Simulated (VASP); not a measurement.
Wanted: the native input for a VASP 6.6.1 run.

- Task: single point
- Functional: PBE
- Potentials or basis: VASP PAW PBE potentials, release 64 (In_d, S)
- Cutoff: 500 eV
- k mesh: 5 × 5 × 5
- Occupations: gaussian, width 0.15 eV
- Spin: no spin polarisation
- Dipole correction: no
- Further INCAR settings: ALGO = Normal; EDIFF = 1e-06; NBANDS = 23

The structure of In2S lies in POSCAR:

```
In2S
1.0
   -1.7881663116      1.7889298284      5.6228725313
    1.7881663116     -1.7889298284      5.6228725313
    1.7881663116      1.7889298284     -5.6228725313
In S
2 1
Direct
    0.3528220763      0.3528220763      0.0000000000
    0.6471779237      0.6471779237      0.0000000000
    0.0000000000      0.0000000000      0.0000000000
```

The cell was generated, and may not be a known phase.

These files were run (other wordings do the same):

INCAR

```
PREC     = Accurate       # precision mode
ENCUT    = 500            # plane-wave cutoff, eV
EDIFF    = 1E-6           # SCF threshold, eV
ISMEAR   = 0              # smearing method
SIGMA    = 0.15           # smearing width, eV
LREAL    = F              # projectors in reciprocal space
LASPH    = T              # aspherical terms in the spheres
NELM     = 120            # most SCF steps
ALGO     = Normal         # electronic algorithm
ISIF     = 2              # what is computed and relaxed
LWAVE    = F              # write WAVECAR
LCHARG   = F              # write CHGCAR
GGA      = PE             # functional
NBANDS   = 23             # bands
GGA_COMPAT= F
```

KPOINTS

```
regular mesh
0
Gamma
  5 5 5
```

Potentials or basis: VASP PAW PBE potentials, release 64 (In_d, S).

The run is started by

```bash
$ cat potpaw_PBE.64/In_d/POTCAR potpaw_PBE.64/S/POTCAR > POTCAR
$ mpirun -np 1 vasp_std > vasp.out
```

Results of the run:

```yaml
Pressure: 0.2 GPa
Largest_force: 0.011 eV/Å
Band_gap_on_the_k_mesh: zero (bands 16 and 17 overlap by 0.91 eV)
```

Caveat: the k points lie up to 0.37 Å⁻¹ apart, too coarse for converged energies and pressures of a metal; spin-orbit coupling is left out, which moves the levels of the heavy elements.

Wall time 100 s on 1 thread of Intel Xeon 8481C, on a shared host, peak memory 0.32 GiB.
